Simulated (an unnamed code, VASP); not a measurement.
**One calculation of Y, two programs**

File INCAR:

```
PREC     = Accurate       # precision mode
ENCUT    = 520            # plane-wave cutoff, eV
EDIFF    = 1E-6           # SCF threshold, eV
ISMEAR   = 0              # smearing method
SIGMA    = 0.15           # smearing width, eV
LREAL    = False          # projectors in reciprocal space
LASPH    = True           # aspherical terms in the spheres
NELM     = 80             # most SCF steps
ALGO     = Fast           # electronic algorithm
ISIF     = 2              # what is computed and relaxed
LWAVE    = False          # write WAVECAR
LCHARG   = True           # write CHGCAR
GGA      = PS             # functional
LELF     = True           # ELF
LVHAR    = True         
NBANDS   = 12             # bands
```

The input KPOINTS:

```
regular mesh
0
Gamma
  16 16 16
```

File POSCAR:

```
Y
1.0
    0.0000000000      2.5471250000      2.5471250000
    2.5471250000      0.0000000000      2.5471250000
    2.5471250000      2.5471250000      0.0000000000
Y
1
Direct
    0.0000000000      0.0000000000      0.0000000000
```

Input for the unnamed code:

```yaml
crystal:
  lattice:
    - [0.0, 2.547125, 2.547125]
    - [2.547125, 0.0, 2.547125]
    - [2.547125, 2.547125, 0.0]
  atoms:
    - { symbol: "Y", position: [0.0, 0.0, 0.0] }
basis:
  ecutwfc: 420
kpoints:
  mp_grid: { grid: [16, 16, 16] }
hamiltonian:
  xc: pbesol
scf:
  occupations: { method: gaussian, width: 0.15 }
output:
  forces: true
  stress: true
  eigenvalues: true
```

Change from the starting cell: strain +0.025 along x and y, +0.025 along z, atoms carried along.

Alike in both runs: task single point; functional PBEsol; k mesh 16 × 16 × 16; occupations gaussian, width 0.15 eV; no spin polarisation.

|  | VASP | unnamed code |
| --- | --- | --- |
| version | VASP 6.6.1 | unnamed code |
| potentials or method | VASP PAW PBE potentials, release 64 (Y_sv) | scalar-relativistic, plane waves, PAW |
| plane-wave cutoff (eV) | 520 | 420 |
| valence electrons in the cell | 11 | 11 |

|  | VASP | unnamed code | unnamed code less VASP |
| --- | --- | --- | --- |
| gap on the k mesh at the Fermi level (eV) | none | none | - |
| pressure (GPa) | -2.7 | -2.6 | +0.10 |

VASP's potentials were made for PBE, not for PBEsol. A gap of «none» marks a metal or a gap that the smearing closes. The functional is the same, so the differences come from potentials, cutoffs and numerics.

Cost of the runs:

|  | unnamed code | VASP |
| --- | --- | --- |
| wall time | 2.6 s | not given |
| run on | 1 thread | 1 core |
| processor | Arm Neoverse V1 | Intel Xeon 8259CL |
| launch command | `dft run input.yaml --threads 1 --pin off --max-ram 2560MiB --backend cpu --events-out ev --progress --plain --runs-dir out` | `mpirun -np 1 vasp_std > vasp.out` |

Each time is that of a single run on a shared host, so it is rough. A time includes anything else that the run computed. The unnamed code was a development build. These times show the scale of the cost.
